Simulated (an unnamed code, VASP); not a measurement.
# BiPbBrO2: VASP beside the unnamed code

```
CELL_PARAMETERS angstrom
-1.95829 1.95829 6.31780
1.95829 -1.95829 6.31780
1.95829 1.95829 -6.31780
ATOMIC_POSITIONS crystal
Bi 0.34395 0.34395 0.00000
Pb 0.65170 0.65170 0.00000
Br 0.99095 0.99095 0.00000
O 0.75670 0.25670 0.50000
O 0.25670 0.75670 0.50000
```

Alike in both runs: functional LDA; k mesh 8 × 8 × 8; occupations gaussian, width 0.1 eV; no spin polarisation.

The unnamed code relaxed the structure, and its values are those at the end. VASP's run is a single point on that final structure, the one shown.

|  | VASP | unnamed code |
| --- | --- | --- |
| version | VASP 6.6.1 | unnamed code |
| potentials or method | VASP PAW LDA potentials, release 64 (Bi_d, Pb_d, Br, O_h) | scalar-relativistic, plane waves, PAW |
| plane-wave cutoff (eV) | 1340 | 420 |
| valence electrons in the cell | 48 | 48 |

```csv
,VASP,unnamed code,unnamed code less VASP
gap on the k mesh at the Fermi level (eV),1.62,1.64,+0.019
least direct gap on the mesh (eV),1.93,1.94,+0.011
pressure (GPa),0.0,-0.2,-0.25
rms of the force components (eV/Å),0.027,0.002,-0.0249
```

LDA's correlation is that of Perdew and Zunger in VASP and of Perdew and Wang (1992) in the unnamed code.

Spin-orbit coupling is off throughout.

Cost of the runs:

|  | VASP | unnamed code |
| --- | --- | --- |
| wall time | not given | 66 s |
| run on | 1 core | 2 threads |
| processor | Intel Xeon Platinum 8559C (Emerald Rapids) | Arm Neoverse V1 |
| launch command | `mpirun -np 1 vasp_std > vasp.out` | `dft run input.yaml --threads 2 --pin off --max-ram 5120MiB --backend cpu --events-out ev --progress --plain --runs-dir out` |

Each time is that of a single run on a host shared with other jobs, which can slow it. The unnamed code's time covers its whole relaxation, of 6 steps. The unnamed code was a development build. These times show the scale of the cost.
